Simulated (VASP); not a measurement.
# BN (P6_3mc) in VASP: single point with PBEsol

Aim: the single point of BN with PBEsol.

Everything below comes from runs of VASP 6.6.1. Logs are shortened: lines on timing, memory, paths and dates and some standing lists are left out, and cuts for length are marked.

### 1 The cell of the first run

Symmetry: P6_3mc, No. 186, hexagonal system. The conventional cell has a = 2.550 Å, b = 2.550 Å, c = 4.210 Å, α = 90.00°, β = 90.00°, γ = 120.00°. Within 2.2 Å of B (site symmetry 3m) lie 5 N at 1.47 to 2.16 Å. Within 2.2 Å of N (site symmetry 3m) lie 5 B at 1.47 to 2.16 Å.

### 2 Single point, PBEsol (atoms moved along the polar distortion)

Input file INCAR:

```
PREC = Accurate
ENCUT = 600
EDIFF = 1E-6
ISMEAR = 0
SIGMA = 0.01
LREAL = F
LASPH = T
NELM = 120
ALGO = Normal
ISIF = 2
LWAVE = F
LCHARG = F
GGA = PS
NBANDS = 16
GGA_COMPAT = F
```

Input file KPOINTS:

```
Automatic mesh
0
Gamma
  12 12 6
```

Input file POSCAR:

```
BN
1.0
    2.5500000000      0.0000000000      0.0000000000
   -1.2750000000      2.2083647797      0.0000000000
    0.0000000000      0.0000000000      4.2100000000
B N
2 2
Direct
    0.3333333333      0.6666666667     -0.0567282721
    0.6666666667      0.3333333333      0.4432717279
    0.3333333333      0.6666666667      0.4307282721
    0.6666666667      0.3333333333      0.9307282721
```

Potentials or basis: VASP PAW PBE potentials, release 64 (B, N).

On the command line:

```sh
cat potpaw_PBE.64/B/POTCAR potpaw_PBE.64/N/POTCAR > POTCAR
mpirun -np 1 vasp_std > vasp.out
```

OUTCAR:

```text
PREC = Accurate
   ENCUT = 600
   EDIFF = 1E-6
   ISMEAR = 0
   LREAL = F
   LASPH = T
   NELM = 120
   ISIF = 2
   GGA = PS

 ion  position               nearest neighbor table
   1  0.333  0.667  0.943-   4 1.47   4 1.47   4 1.47
   2  0.667  0.333  0.443-   3 1.47   3 1.47   3 1.47
   3  0.333  0.667  0.431-   2 1.47   2 1.47   2 1.47
   4  0.667  0.333  0.931-   1 1.47   1 1.47   1 1.47

  LATTYP: Found a hexagonal cell.
 ALAT       =     2.5500000000
 C/A-ratio  =     1.6509803922

  Lattice vectors:

 A1 = (   2.5500000000,   0.0000000000,   0.0000000000)
 A2 = (  -1.2750000000,   2.2083647797,   0.0000000000)
 A3 = (   0.0000000000,   0.0000000000,   4.2100000000)

Analysis of symmetry for initial positions (statically):
=====================================================================
 Subroutine PRICEL returns:
 Original cell was already a primitive cell.

 Routine SETGRP: Setting up the symmetry group for a
 hexagonal supercell.

 Subroutine GETGRP returns: Found 12 space group operations
 (whereof  6 operations were pure point group operations)
 out of a pool of 24 trial point group operations.

The static configuration has the point symmetry C_3v.
 The point group associated with its full space group is C_6v.

Analysis of symmetry for dynamics (positions and initial velocities):
=====================================================================
 Subroutine PRICEL returns:
 Original cell was already a primitive cell.

 Routine SETGRP: Setting up the symmetry group for a
 hexagonal supercell.

 Subroutine GETGRP returns: Found 12 space group operations
 (whereof  6 operations were pure point group operations)
 out of a pool of 24 trial point group operations.

The dynamic configuration has the point symmetry C_3v.
 The point group associated with its full space group is C_6v.

 Subroutine INISYM returns: Found 12 space group operations
 (whereof  6 operations are pure point group operations),
 and found     1 'primitive' translations

----------------------------------------------------------------------------------------

                                     Primitive cell

  volume of cell :      23.7079

  direct lattice vectors                    reciprocal lattice vectors
     2.550000000  0.000000000  0.000000000     0.392156863  0.226411870  0.000000000
    -1.275000000  2.208364780  0.000000000     0.000000000  0.452823741  0.000000000
     0.000000000  0.000000000  4.210000000     0.000000000  0.000000000  0.237529691

  length of vectors
     2.550000000  2.550000000  4.210000000     0.452823741  0.452823741  0.237529691

  position of ions in fractional coordinates (direct lattice)
     0.333333333  0.666666667  0.943271728
     0.666666667  0.333333333  0.443271728
     0.333333333  0.666666667  0.430728272
     0.666666667  0.333333333  0.930728272

  ion indices of the primitive-cell ions
   primitive index   ion index
                 1           1
                 2           2
                 3           3
                 4           4

----------------------------------------------------------------------------------------

 KPOINTS: Automatic mesh

Automatic generation of k-mesh.
 Grid dimensions read from file:
 generate k-points for:   12   12    6

 Generating k-lattice:

  Cartesian coordinates                     Fractional coordinates (reciprocal lattice)
     0.032679739  0.018867656  0.000000000     0.083333333  0.000000000  0.000000000
     0.000000000  0.037735312  0.000000000     0.000000000  0.083333333  0.000000000
     0.000000000  0.000000000  0.039588282     0.000000000  0.000000000  0.166666667

  Length of vectors
     0.037735312  0.037735312  0.039588282

  Shift w.r.t. Gamma in fractional coordinates (k-lattice)
     0.000000000  0.000000000  0.000000000

 Subroutine IBZKPT returns following result:
 ===========================================

 Found     76 irreducible k-points:

 Following reciprocal coordinates:
            Coordinates               Weight
  0.000000  0.000000  0.000000      1.000000
  0.083333  0.000000  0.000000      6.000000
  0.166667  0.000000  0.000000      6.000000
  0.250000  0.000000  0.000000      6.000000
  0.333333  0.000000  0.000000      6.000000
  0.416667  0.000000  0.000000      6.000000
[... 16 lines left out ...]
  0.250000  0.000000  0.166667     12.000000
  0.333333  0.000000  0.166667     12.000000
 [... further k-points ...]
   k-points           NKPTS =     76   k-points in BZ     NKDIM =     76   number of bands    NBANDS=     16
   number of dos      NEDOS =    301   number of ions     NIONS =      4
   total plane-waves  NPLWV =  14400
   dimension x,y,z NGX =    20 NGY =   20 NGZ =   36
   dimension x,y,z NGXF=    40 NGYF=   40 NGZF=   72
   ions per type =               2   2
   NGX,Y,Z   is equivalent  to a cutoff of  13.04, 13.04, 14.22 a.u.
   NGXF,Y,Z  is equivalent  to a cutoff of  26.08, 26.08, 28.43 a.u.
 SYSTEM =  unknown system
   PREC   = accura    normal or accurate (medium, high low for compatibility)
   ISTART =      0    job   : 0-new  1-cont  2-samecut
   ICHARG =      2    charge: 1-file 2-atom 10-const
   ISPIN  =      1    spin polarized calculation?
   LNONCOLLINEAR =      F non collinear calculations
   LSORBIT =      F    spin-orbit coupling
   LASPH  =      T    aspherical Exc in radial PAW
   ENCUT  =  600.0 eV  44.10 Ry    6.64 a.u.   5.09  5.09  8.41*2*pi/ulx,y,z
   NELM   =    120;   NELMIN=  2; NELMDL= -5     # of ELM steps
   EDIFF  = 0.1E-05   stopping-criterion for ELM
   LREAL  =      F    real-space projection
   EDIFFG = 0.1E-04   stopping-criterion for IOM
   NSW    =      0    number of steps for IOM
   IBRION =     -1    ionic relax: 0-MD 1-quasi-New 2-CG
   NFREE  =      0    steps in history (QN), initial steepest desc. (CG)
   ISIF   =      2    stress and relaxation
   ISYM   =      2    0-nonsym 1-usesym 2-fastsym
   POTIM  = 0.5000    time-step for ionic-motion
   TEBEG  =    0.0;   TEEND  =   0.0 temperature during run
   PSTRESS=    0.0 pullay stress
   NELECT =      16.0000    total number of electrons
   NUPDOWN=      -1.0000    fix difference up-down
   EMIN   =  10.00;   EMAX   =-10.00  energy-range for DOS
   EFERMI =   0.00;   METHOD = LEGACY
   ISMEAR =     0;   SIGMA  =   0.01  broadening in eV -4-tet -1-fermi 0-gaus
   EFERMI_NEDOS =   21; number of points for ismear=-14 and -15
   IALGO  =     38    algorithm
   IMIX   =      4    mixing-type and parameters
     AMIX     =   0.40;   BMIX     =  1.00
     AMIX_MAG =   1.60;   BMIX_MAG =  1.00
  volume/ion in A,a.u.               =       5.93        40.00
  Fermi-wavevector in a.u.,A,eV,Ry     =   1.435987  2.713622 28.056005  2.062058
  Thomas-Fermi vector in A             =   2.555225
   LORBIT       =      0    0 simple, 1 ext, 2 COOP (PROOUT), +10 PAW based schemes
   GGA     = PS    functional components
   LHFCALC =     F    Hartree Fock is set to
   AEXX    =    0.0000 exact exchange contribution
   IVDW    =     0    specifies the selected vdW correction
   LEPSILON=     F    determine dielectric tensor
   LRPA    =     F    only Hartree local field effects (RPA)
 non-spin polarized calculation
 Gauss-broadening in eV      SIGMA  =   0.01
  energy-cutoff  :      600.00
  volume of cell :       23.71
 maximum number of plane-waves:       805
   NGX = 11   NGY = 11   NGZ = 17

 number of electron      16.0000004 magnetization

 Free energy of the ion-electron system (eV)
  ---------------------------------------------------
  ext. energy  EPLUGINS =         0.00000000
  ---------------------------------------------------
  free energy    TOTEN  =       -34.82928303 eV

  energy without entropy =      -34.82928303  energy(sigma->0) =      -34.82928303

 E-fermi :   8.8370     XC(G=0): -12.9599

 val. band max:        8.7699372829   @ k =   0.0833   0.0833   0.0000
 cond. band min:      11.8215642827   @ k =   0.5000   0.0000   0.3333
 fundamental gap:      3.0516269997
 Fermi energy:         8.8369903570

 k-point     1 :       0.0000    0.0000    0.0000
  band No.  band energies     occupation
      1     -12.9753      2.00000
      2      -8.7303      2.00000
      3      -2.8585      2.00000
      4       4.4287      2.00000
      5       4.4287      2.00000
      6       5.8816      2.00000
[... 8 lines left out ...]
     15      18.6344      0.00000
     16      22.1247      0.00000

 k-point     2 :       0.0833    0.0000    0.0000
  band No.  band energies     occupation
      1     -12.8291      2.00000
      2      -8.6290      2.00000
      3      -2.6805      2.00000
      4       3.8080      2.00000
      5       4.1404      2.00000
      6       5.3951      2.00000
[... 8 lines left out ...]
     15      19.1764      0.00000
     16      21.8556      0.00000

 k-point     3 :       0.1667    0.0000    0.0000
  band No.  band energies     occupation
      1     -12.3954      2.00000
      2      -8.3397      2.00000
      3      -2.1520      2.00000
      4       2.2868      2.00000
      5       3.4585      2.00000
      6       4.1483      2.00000
[... 8 lines left out ...]
     15      20.6427      0.00000
     16      21.1083      0.00000

 k-point     4 :       0.2500    0.0000    0.0000
  band No.  band energies     occupation
      1     -11.6905      2.00000
      2      -7.9204      2.00000
      3      -1.2944      2.00000
      4       0.4534      2.00000
      5       2.5401      2.00000
      6       2.6912      2.00000
[... 8 lines left out ...]
     15      21.1760      0.00000
     16      22.6913      0.00000

 k-point     5 :       0.3333    0.0000    0.0000
  band No.  band energies     occupation
      1     -10.7535      2.00000
      2      -7.5299      2.00000
      3      -1.1909      2.00000
      4      -0.1592      2.00000
      5       0.8915      2.00000
      6       2.0444      2.00000
[... 8 lines left out ...]
     15      23.2658      0.00000
     16      23.3097      0.00000

 k-point     6 :       0.4167    0.0000    0.0000
  band No.  band energies     occupation
      1      -9.6888      2.00000
      2      -7.5066      2.00000
      3      -2.1241      2.00000
      4      -0.5458      2.00000
      5       1.0937      2.00000
      6       1.6248      2.00000
[... 8 lines left out ...]
     15      23.8758      0.00000
     16      24.8182      0.00000

 k-point     7 :       0.5000    0.0000    0.0000
  band No.  band energies     occupation
      1      -8.9820      2.00000
      2      -7.8274      2.00000
      3      -2.2109      2.00000
      4      -1.2869      2.00000
      5       1.4802      2.00000
      6       1.8148      2.00000
[... 8 lines left out ...]
     15      24.4049      0.00000
     16      24.8417      0.00000

 k-point     8 :       0.0833    0.0833    0.0000
  band No.  band energies     occupation
      1     -12.5392      2.00000
      2      -8.4333      2.00000
      3      -2.3272      2.00000
      4       2.8585      2.00000
      5       3.4831      2.00000
      6       4.6694      2.00000
[... 8 lines left out ...]
     15      20.3483      0.00000
     16      21.3334      0.00000

 k-point     9 :       0.1667    0.0833    0.0000
  band No.  band energies     occupation
      1     -11.9693      2.00000
      2      -8.0747      2.00000
      3      -1.6329      2.00000
      4       1.3234      2.00000
      5       2.4566      2.00000
      6       3.5067      2.00000
[... 8 lines left out ...]
     15      21.0988      0.00000
     16      22.1239      0.00000
[... 172 lines left out ...]
 k-point    19 :       0.3333    0.3333    0.0000
  band No.  band energies     occupation
      1      -7.8234      2.00000
      2      -7.8234      2.00000
      3      -2.5997      2.00000
      4      -0.1413      2.00000
      5      -0.1413      2.00000
      6       0.1977      2.00000
[... 8 lines left out ...]
     15      24.0884      0.00000
     16      24.0884      0.00000

 k-point    20 :       0.0000    0.0000    0.1667
  band No.  band energies     occupation
      1     -12.8041      2.00000
      2      -9.2990      2.00000
      3      -1.9636      2.00000
      4       4.5170      2.00000
      5       4.5170      2.00000
      6       5.7741      2.00000
[... 8 lines left out ...]
     15      18.4203      0.00000
     16      21.8611      0.00000

 k-point    21 :       0.0833    0.0000    0.1667
  band No.  band energies     occupation
      1     -12.6589      2.00000
      2      -9.1862      2.00000
      3      -1.8024      2.00000
      4       3.9086      2.00000
      5       4.2324      2.00000
      6       5.2467      2.00000
[... 8 lines left out ...]
     15      18.9669      0.00000
     16      21.6689      0.00000

 k-point    22 :       0.1667    0.0000    0.1667
  band No.  band energies     occupation
      1     -12.2281      2.00000
      2      -8.8607      2.00000
      3      -1.3378      2.00000
      4       2.4270      2.00000
      5       3.5575      2.00000
      6       3.9385      2.00000
[... 8 lines left out ...]
     15      20.4435      0.00000
     16      21.2951      0.00000

 k-point    23 :       0.2500    0.0000    0.1667
  band No.  band energies     occupation
      1     -11.5289      2.00000
      2      -8.3737      2.00000
      3      -0.7451      2.00000
      4       0.7983      2.00000
      5       2.2768      2.00000
      6       2.7961      2.00000
[... 8 lines left out ...]
     15      21.7397      0.00000
     16      22.5016      0.00000

 k-point    24 :       0.3333    0.0000    0.1667
  band No.  band energies     occupation
      1     -10.6030      2.00000
      2      -7.8637      2.00000
      3      -1.4355      2.00000
      4       0.5679      2.00000
      5       0.8714      2.00000
      6       2.1534      2.00000
[... 8 lines left out ...]
     15      23.3601      0.00000
     16      24.5542      0.00000

 [... further k-points ...]
[... 5 lines left out ...]
  --------------------------------------------------------------------------------------
  -------------------------------------------------------------------------------------
  Total        0.3342515      0.3342515      9.5296369      0.0000000      0.0000000      0.0000000
  in kB       22.5886776     22.5886776    644.0118345      0.0000000      0.0000000      0.0000000
  external PRESSURE =     229.7297299 kB  Pullay stress =       0.0000000 kB

 VOLUME and BASIS-vectors are now :
 -----------------------------------------------------------------------------
  energy-cutoff  :      600.00
  volume of cell :       23.71
      direct lattice vectors                 reciprocal lattice vectors
     2.550000000  0.000000000  0.000000000     0.392156863  0.226411870  0.000000000
    -1.275000000  2.208364780  0.000000000     0.000000000  0.452823741  0.000000000
     0.000000000  0.000000000  4.210000000     0.000000000  0.000000000  0.237529691

 POSITION                                       TOTAL-FORCE (eV/Angst)
 -----------------------------------------------------------------------------------
     -0.00000      1.47224      3.97117         0.000000      0.000000      0.770919
      1.27500      0.73612      1.86617        -0.000000      0.000000      0.770919
     -0.00000      1.47224      1.81337        -0.000000      0.000000     -0.770919
      1.27500      0.73612      3.91837         0.000000     -0.000000     -0.770919
 -----------------------------------------------------------------------------------
    total drift:                                0.000000      0.000000     -0.000222

  FREE ENERGIE OF THE ION-ELECTRON SYSTEM (eV)
  ---------------------------------------------------
  free  energy   TOTEN  =       -34.8292830282 eV

  energy  without entropy=      -34.8292830282  energy(sigma->0) =      -34.82928303
```

Run time: 25 s. Hardware: 1 thread of Intel Xeon (Emerald Rapids), shared host; peak memory 0.15 GiB.

What came out:

* Free energy: -34.8293 eV
* Pressure: 23.0 GPa
* Largest force: 0.771 eV/Å
* Band gap on the k mesh: 3.05 eV (least direct gap 4.81 eV)

Forces in eV/Å, atoms in the order of the input:
```
B    0.000  0.000  0.771
B    0.000  0.000  0.771
N    0.000  0.000 -0.771
N    0.000  0.000 -0.771
```

Stress tensor (GPa, compression positive):
```
 2.26  0.00  0.00
 0.00  2.26  0.00
 0.00  0.00 64.40
```

Caveat: the cell differs from its parent crystal (atoms moved along the polar distortion); the stress differs along the axes, from 2 to 64 GPa; the PAW data sets were made with another functional, which shifts forces and pressure a little. A k mesh can miss the band edges.
